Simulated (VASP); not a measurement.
# BN (P6_3mc) in VASP: further runs

The runs below take BN through single point, relaxation of the atoms, with PBEsol.

Everything below comes from runs of VASP 6.6.1. Logs are shortened: lines on timing, memory, paths and dates and some standing lists are left out, and cuts for length are marked.

## (1) The cell of the first run

It takes space group P6_3mc (No. 186, hexagonal). The conventional cell has a = 2.550 Å, b = 2.550 Å, c = 4.210 Å, α = 90.00°, β = 90.00°, γ = 120.00°. Within 2.0 Å of B (site symmetry 3m) lie 4 N at 1.50 to 1.81 Å. Within 2.0 Å of N (site symmetry 3m) lie 4 B at 1.50 to 1.81 Å.

## (2) Single point, PBEsol (atoms moved along the polar distortion)

INCAR reads:

```
SYSTEM = BN
ALGO = Normal ; EDIFF = 1E-6
ENCUT = 600 ; GGA = PS
GGA_COMPAT = .False. ; ISIF = 2
ISMEAR = 0 ; LASPH = .True.
LCHARG = .False. ; LREAL = .False.
LWAVE = .False. ; NBANDS = 16
NELM = 120 ; PREC = Accurate
SIGMA = 0.01
```

KPOINTS reads:

```
k-points
0
Gamma
  12 12 6
  0 0 0
```

POSCAR reads:

```
BN
1.0
    2.5500000000      0.0000000000      0.0000000000
   -1.2750000000      2.2083647797      0.0000000000
    0.0000000000      0.0000000000      4.2100000000
B N
2 2
Direct
    0.3333333333      0.6666666667     -0.0285026597
    0.6666666667      0.3333333333      0.4714973403
    0.3333333333      0.6666666667      0.4025026597
    0.6666666667      0.3333333333      0.9025026597
```

Potentials or basis: VASP PAW PBE potentials, release 64 (B, N).

Launch:

```console
$ cat potpaw_PBE.64/B/POTCAR potpaw_PBE.64/N/POTCAR > POTCAR
$ mpirun -np 1 vasp_std > vasp.out
```

OUTCAR:

```text
SYSTEM = BN
   EDIFF = 1E-6
   ENCUT = 600
   GGA = PS
   ISIF = 2
   ISMEAR = 0
   LASPH = .True.
   LREAL = .False.
   NELM = 120
   PREC = Accurate

 ion  position               nearest neighbor table
   1  0.333  0.667  0.971-   4 1.50   4 1.50   4 1.50   3 1.81
   2  0.667  0.333  0.471-   3 1.50   3 1.50   3 1.50   4 1.81
   3  0.333  0.667  0.403-   2 1.50   2 1.50   2 1.50   1 1.81
   4  0.667  0.333  0.903-   1 1.50   1 1.50   1 1.50   2 1.81

  LATTYP: Found a hexagonal cell.
 ALAT       =     2.5500000000
 C/A-ratio  =     1.6509803922

  Lattice vectors:

 A1 = (   2.5500000000,   0.0000000000,   0.0000000000)
 A2 = (  -1.2750000000,   2.2083647797,   0.0000000000)
 A3 = (   0.0000000000,   0.0000000000,   4.2100000000)

Analysis of symmetry for initial positions (statically):
=====================================================================
 Subroutine PRICEL returns:
 Original cell was already a primitive cell.

 Routine SETGRP: Setting up the symmetry group for a
 hexagonal supercell.

 Subroutine GETGRP returns: Found 12 space group operations
 (whereof  6 operations were pure point group operations)
 out of a pool of 24 trial point group operations.

The static configuration has the point symmetry C_3v.
 The point group associated with its full space group is C_6v.

Analysis of symmetry for dynamics (positions and initial velocities):
=====================================================================
 Subroutine PRICEL returns:
 Original cell was already a primitive cell.

 Routine SETGRP: Setting up the symmetry group for a
 hexagonal supercell.

 Subroutine GETGRP returns: Found 12 space group operations
 (whereof  6 operations were pure point group operations)
 out of a pool of 24 trial point group operations.

The dynamic configuration has the point symmetry C_3v.
 The point group associated with its full space group is C_6v.

 Subroutine INISYM returns: Found 12 space group operations
 (whereof  6 operations are pure point group operations),
 and found     1 'primitive' translations

----------------------------------------------------------------------------------------

                                     Primitive cell

  volume of cell :      23.7079

  direct lattice vectors                    reciprocal lattice vectors
     2.550000000  0.000000000  0.000000000     0.392156863  0.226411870  0.000000000
    -1.275000000  2.208364780  0.000000000     0.000000000  0.452823741  0.000000000
     0.000000000  0.000000000  4.210000000     0.000000000  0.000000000  0.237529691

  length of vectors
     2.550000000  2.550000000  4.210000000     0.452823741  0.452823741  0.237529691

  position of ions in fractional coordinates (direct lattice)
     0.333333333  0.666666667  0.971497340
     0.666666667  0.333333333  0.471497340
     0.333333333  0.666666667  0.402502660
     0.666666667  0.333333333  0.902502660

  ion indices of the primitive-cell ions
   primitive index   ion index
                 1           1
                 2           2
                 3           3
                 4           4

----------------------------------------------------------------------------------------

 KPOINTS: k-points

Automatic generation of k-mesh.
 Grid dimensions read from file:
 generate k-points for:   12   12    6

 Generating k-lattice:

  Cartesian coordinates                     Fractional coordinates (reciprocal lattice)
     0.032679739  0.018867656  0.000000000     0.083333333  0.000000000  0.000000000
     0.000000000  0.037735312  0.000000000     0.000000000  0.083333333  0.000000000
     0.000000000  0.000000000  0.039588282     0.000000000  0.000000000  0.166666667

  Length of vectors
     0.037735312  0.037735312  0.039588282

  Shift w.r.t. Gamma in fractional coordinates (k-lattice)
     0.000000000  0.000000000  0.000000000

 Subroutine IBZKPT returns following result:
 ===========================================

 Found     76 irreducible k-points:

 Following reciprocal coordinates:
            Coordinates               Weight
  0.000000  0.000000  0.000000      1.000000
  0.083333  0.000000  0.000000      6.000000
  0.166667  0.000000  0.000000      6.000000
  0.250000  0.000000  0.000000      6.000000
  0.333333  0.000000  0.000000      6.000000
  0.416667  0.000000  0.000000      6.000000
[... 16 lines left out ...]
  0.250000  0.000000  0.166667     12.000000
  0.333333  0.000000  0.166667     12.000000
 [... further k-points ...]
   k-points           NKPTS =     76   k-points in BZ     NKDIM =     76   number of bands    NBANDS=     16
   number of dos      NEDOS =    301   number of ions     NIONS =      4
   total plane-waves  NPLWV =  14400
   dimension x,y,z NGX =    20 NGY =   20 NGZ =   36
   dimension x,y,z NGXF=    40 NGYF=   40 NGZF=   72
   ions per type =               2   2
   NGX,Y,Z   is equivalent  to a cutoff of  13.04, 13.04, 14.22 a.u.
   NGXF,Y,Z  is equivalent  to a cutoff of  26.08, 26.08, 28.43 a.u.
 SYSTEM =  BN
   PREC   = accura    normal or accurate (medium, high low for compatibility)
   ISTART =      0    job   : 0-new  1-cont  2-samecut
   ICHARG =      2    charge: 1-file 2-atom 10-const
   ISPIN  =      1    spin polarized calculation?
   LNONCOLLINEAR =      F non collinear calculations
   LSORBIT =      F    spin-orbit coupling
   LASPH  =      T    aspherical Exc in radial PAW
   ENCUT  =  600.0 eV  44.10 Ry    6.64 a.u.   5.09  5.09  8.41*2*pi/ulx,y,z
   NELM   =    120;   NELMIN=  2; NELMDL= -5     # of ELM steps
   EDIFF  = 0.1E-05   stopping-criterion for ELM
   LREAL  =      F    real-space projection
   EDIFFG = 0.1E-04   stopping-criterion for IOM
   NSW    =      0    number of steps for IOM
   IBRION =     -1    ionic relax: 0-MD 1-quasi-New 2-CG
   NFREE  =      0    steps in history (QN), initial steepest desc. (CG)
   ISIF   =      2    stress and relaxation
   ISYM   =      2    0-nonsym 1-usesym 2-fastsym
   POTIM  = 0.5000    time-step for ionic-motion
   TEBEG  =    0.0;   TEEND  =   0.0 temperature during run
   PSTRESS=    0.0 pullay stress
   NELECT =      16.0000    total number of electrons
   NUPDOWN=      -1.0000    fix difference up-down
   EMIN   =  10.00;   EMAX   =-10.00  energy-range for DOS
   EFERMI =   0.00;   METHOD = LEGACY
   ISMEAR =     0;   SIGMA  =   0.01  broadening in eV -4-tet -1-fermi 0-gaus
   EFERMI_NEDOS =   21; number of points for ismear=-14 and -15
   IALGO  =     38    algorithm
   IMIX   =      4    mixing-type and parameters
     AMIX     =   0.40;   BMIX     =  1.00
     AMIX_MAG =   1.60;   BMIX_MAG =  1.00
  volume/ion in A,a.u.               =       5.93        40.00
  Fermi-wavevector in a.u.,A,eV,Ry     =   1.435987  2.713622 28.056005  2.062058
  Thomas-Fermi vector in A             =   2.555225
   LORBIT       =      0    0 simple, 1 ext, 2 COOP (PROOUT), +10 PAW based schemes
   GGA     = PS    functional components
   LHFCALC =     F    Hartree Fock is set to
   AEXX    =    0.0000 exact exchange contribution
   IVDW    =     0    specifies the selected vdW correction
   LEPSILON=     F    determine dielectric tensor
   LRPA    =     F    only Hartree local field effects (RPA)
 non-spin polarized calculation
 Gauss-broadening in eV      SIGMA  =   0.01
  energy-cutoff  :      600.00
  volume of cell :       23.71
 maximum number of plane-waves:       805
   NGX = 11   NGY = 11   NGZ = 17

 number of electron      16.0000003 magnetization

 Free energy of the ion-electron system (eV)
  ---------------------------------------------------
  ext. energy  EPLUGINS =         0.00000000
  ---------------------------------------------------
  free energy    TOTEN  =       -35.77657762 eV

  energy without entropy =      -35.77657762  energy(sigma->0) =      -35.77657762

 E-fermi :   8.7971     XC(G=0): -12.9729

 val. band max:        8.7216222890   @ k =   0.0000   0.0000   0.0000
 cond. band min:      12.9293232858   @ k =   0.5000   0.0000   0.3333
 fundamental gap:      4.2077009968
 Fermi energy:         8.7970766833

 k-point     1 :       0.0000    0.0000    0.0000
  band No.  band energies     occupation
      1     -12.9626      2.00000
      2      -8.7301      2.00000
      3      -3.0336      2.00000
      4       4.7488      2.00000
      5       4.7488      2.00000
      6       6.3990      2.00000
[... 8 lines left out ...]
     15      18.8355      0.00000
     16      22.5829      0.00000

 k-point     2 :       0.0833    0.0000    0.0000
  band No.  band energies     occupation
      1     -12.8145      2.00000
      2      -8.6231      2.00000
      3      -2.8663      2.00000
      4       4.0992      2.00000
      5       4.4615      2.00000
      6       5.8738      2.00000
[... 8 lines left out ...]
     15      19.3438      0.00000
     16      22.3452      0.00000

 k-point     3 :       0.1667    0.0000    0.0000
  band No.  band energies     occupation
      1     -12.3747      2.00000
      2      -8.3173      2.00000
      3      -2.3705      2.00000
      4       2.5204      2.00000
      5       3.7837      2.00000
      6       4.5597      2.00000
[... 8 lines left out ...]
     15      20.7008      0.00000
     16      21.6570      0.00000

 k-point     4 :       0.2500    0.0000    0.0000
  band No.  band energies     occupation
      1     -11.6597      2.00000
      2      -7.8718      2.00000
      3      -1.5688      2.00000
      4       0.6324      2.00000
      5       2.8944      2.00000
      6       3.0227      2.00000
[... 8 lines left out ...]
     15      21.8207      0.00000
     16      22.5416      0.00000

 k-point     5 :       0.3333    0.0000    0.0000
  band No.  band energies     occupation
      1     -10.7090      2.00000
      2      -7.4492      2.00000
      3      -1.0851      2.00000
      4      -0.4914      2.00000
      5       1.2098      2.00000
      6       2.3818      2.00000
[... 8 lines left out ...]
     15      22.9284      0.00000
     16      23.4121      0.00000

 k-point     6 :       0.4167    0.0000    0.0000
  band No.  band energies     occupation
      1      -9.6291      2.00000
      2      -7.4000      2.00000
      3      -2.0457      2.00000
      4      -0.3083      2.00000
      5       0.7225      2.00000
      6       1.9661      2.00000
[... 8 lines left out ...]
     15      23.2716      0.00000
     16      24.7690      0.00000
[... 267 lines left out ...]
 k-point    21 :       0.0833    0.0000    0.1667
  band No.  band energies     occupation
      1     -12.6453      2.00000
      2      -9.1844      2.00000
      3      -1.9896      2.00000
      4       4.2073      2.00000
      5       4.5632      2.00000
      6       5.6976      2.00000
[... 8 lines left out ...]
     15      19.1846      0.00000
     16      22.0878      0.00000

 k-point    22 :       0.1667    0.0000    0.1667
  band No.  band energies     occupation
      1     -12.2083      2.00000
      2      -8.8450      2.00000
      3      -1.5529      2.00000
      4       2.6606      2.00000
      5       3.8930      2.00000
      6       4.3205      2.00000
[... 8 lines left out ...]
     15      20.4678      0.00000
     16      21.7154      0.00000

 k-point    23 :       0.2500    0.0000    0.1667
  band No.  band energies     occupation
      1     -11.4988      2.00000
      2      -8.3349      2.00000
      3      -0.9572      2.00000
      4       0.9122      2.00000
      5       2.6017      2.00000
      6       3.1384      2.00000
[... 8 lines left out ...]
     15      22.1057      0.00000
     16      22.3138      0.00000

 k-point    24 :       0.3333    0.0000    0.1667
  band No.  band energies     occupation
      1     -10.5587      2.00000
      2      -7.7942      2.00000
      3      -1.3720      2.00000
      4       0.4953      2.00000
      5       0.9288      2.00000
      6       2.5018      2.00000
[... 8 lines left out ...]
     15      23.1323      0.00000
     16      24.2194      0.00000

 [... further k-points ...]

------------------------ aborting loop because EDIFF is reached ----------------------------------------

  FORCE on cell =-STRESS in cart. coord.  units (eV):
  Direction    XX          YY          ZZ          XY          YZ          ZX
  --------------------------------------------------------------------------------------
  -------------------------------------------------------------------------------------
  Total        0.3257096      0.3257096      3.5983814      0.0000000      0.0000000      0.0000000
  in kB       22.0114172     22.0114172    243.1782275      0.0000000      0.0000000      0.0000000
  external PRESSURE =      95.7336873 kB  Pullay stress =       0.0000000 kB

 VOLUME and BASIS-vectors are now :
 -----------------------------------------------------------------------------
  energy-cutoff  :      600.00
  volume of cell :       23.71
      direct lattice vectors                 reciprocal lattice vectors
     2.550000000  0.000000000  0.000000000     0.392156863  0.226411870  0.000000000
    -1.275000000  2.208364780  0.000000000     0.000000000  0.452823741  0.000000000
     0.000000000  0.000000000  4.210000000     0.000000000  0.000000000  0.237529691

 POSITION                                       TOTAL-FORCE (eV/Angst)
 -----------------------------------------------------------------------------------
     -0.00000      1.47224      4.09000         0.000000      0.000000      2.655659
      1.27500      0.73612      1.98500        -0.000000     -0.000000      2.655659
     -0.00000      1.47224      1.69454        -0.000000     -0.000000     -2.655659
      1.27500      0.73612      3.79954         0.000000      0.000000     -2.655659
 -----------------------------------------------------------------------------------
    total drift:                                0.000000      0.000000     -0.000975

  FREE ENERGIE OF THE ION-ELECTRON SYSTEM (eV)
  ---------------------------------------------------
  free  energy   TOTEN  =       -35.7765776169 eV

  energy  without entropy=      -35.7765776169  energy(sigma->0) =      -35.77657762
```

It used 23 s of CPU time on 1 thread of Intel(R) Xeon(R) Processor (Emerald Rapids), on a shared host.

Results:

| Item | Value |
| --- | --- |
| Free energy | -35.7766 eV |
| Pressure | 9.6 GPa |
| Largest force | 2.656 eV/Å |
| Band gap on the k mesh | 4.21 eV (least direct gap 6.65 eV) |

Forces in eV/Å, atoms in the order of the input:
```
B    0.000  0.000  2.656
B    0.000  0.000  2.656
N    0.000  0.000 -2.656
N    0.000  0.000 -2.656
```

Stress tensor (GPa, compression positive):
```
 2.20  0.00  0.00
 0.00  2.20  0.00
 0.00  0.00 24.32
```

Caveat: the cell differs from its parent crystal (atoms moved along the polar distortion); the stress differs along the axes, from 2 to 24 GPa; the PAW data sets were made with another functional, which shifts forces and pressure a little. A k mesh can miss the band edges.

[end of part 1 of 2]
